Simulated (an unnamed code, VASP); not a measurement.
Two plane-wave programs on Ge

INCAR

```
SYSTEM = Ge
PREC     = Accurate       ! precision mode
ENCUT    = 600            ! plane-wave cutoff, eV
EDIFF    = 1E-6           ! SCF threshold, eV
ISMEAR   = 0              ! smearing method
SIGMA    = 0.1            ! smearing width, eV
LREAL    = .False.        ! projectors in reciprocal space
LASPH    = .True.         ! aspherical terms in the spheres
NELM     = 80             ! most SCF steps
ALGO     = Normal         ! electronic algorithm
ISIF     = 3              ! what is computed and relaxed
LWAVE    = .False.        ! write WAVECAR
LCHARG   = .False.        ! write CHGCAR
GGA      = PS             ! functional
IBRION   = 2              ! ionic algorithm
NSW      = 70             ! ionic steps
EDIFFG   = -0.005         ! ionic threshold
```

File KPOINTS:

```
Automatic mesh
0
Gamma
  12 12 6
  0 0 0
```

Contents of POSCAR:

```
Ge
1.0
    4.0581567173      0.0000000000      0.0000000000
   -2.0290783587      3.5144668097      0.0000000000
    0.0000000000      0.0000000000      6.6925282050
Ge
4
Direct
    0.6666666667      0.3333333333      0.0627911822
    0.3333333333      0.6666666667      0.5627911822
    0.6666666667      0.3333333333      0.4372088178
    0.3333333333      0.6666666667      0.9372088178
```

Input for the unnamed code:

```yaml
crystal:
  lattice:
    - [4.0581567173, 0.0, 0.0]
    - [-2.0290783587, 3.5144668097, 0.0]
    - [0.0, 0.0, 6.692528205]
  atoms:
    - { symbol: Ge, position: [0.6666666667, 0.3333333333, 0.0627911822] }
    - { symbol: Ge, position: [0.3333333333, 0.6666666667, 0.5627911822] }
    - { symbol: Ge, position: [0.6666666667, 0.3333333333, 0.4372088178] }
    - { symbol: Ge, position: [0.3333333333, 0.6666666667, 0.9372088178] }
basis:
  ecutwfc: 420
kpoints:
  mp_grid: { grid: [12, 12, 6] }
hamiltonian:
  xc: pbesol
scf:
  occupations: { method: gaussian, width: 0.1 }
output:
  forces: true
  stress: true
  eigenvalues: true
  write_density: true
  write_potential: true
  elf: true
  volumetric_format: npy
relax:
  adjacent_minimum: "off"
  f_tol: 0.005
  max_steps: 50
  cell: { stress_tol: 0.05 }
```

Alike in both runs: task relaxation of cell and atoms; functional PBEsol; k mesh 12 × 12 × 6; occupations gaussian, width 0.1 eV; no spin polarisation.

|  | VASP | unnamed code |
| --- | --- | --- |
| version | VASP 6.6.1 | unnamed code |
| potentials or method | VASP PAW PBE potentials, release 64 (Ge_d) | scalar-relativistic, plane waves, PAW |
| plane-wave cutoff (eV) | 600 | 420 |
| valence electrons in the cell | 56 | 56 |

The unnamed code gave:

* gap on the k mesh at the Fermi level, each at its own relaxed structure (eV): none
* relaxed volume (Å³/atom): 22.81
* relaxed length of the cell vector where the two differ most in proportion (Å): 6.596

Q: What did VASP give for the same quantities?

A: gap on the k mesh at the Fermi level, each at its own relaxed structure (eV): none; relaxed volume (Å³/atom): 22.80; relaxed length of the cell vector where the two differ most in proportion (Å): 6.592.

VASP's potentials were made for PBE, not for PBEsol. A gap of «none» marks a metal or a gap that the smearing closes.

Cost of the runs:

- unnamed code: 33 s of wall time on 2 threads of an Intel Xeon at 2.7 GHz, started by `dft run input.yaml --threads 2 --pin off --max-ram 5120MiB --backend cpu --events-out ev --progress --plain --runs-dir out`.

Each time is that of a single run on a shared host, so it is rough. The unnamed code's time covers its whole relaxation, of 4 steps. The unnamed code was a development build. These times show the scale of the cost.
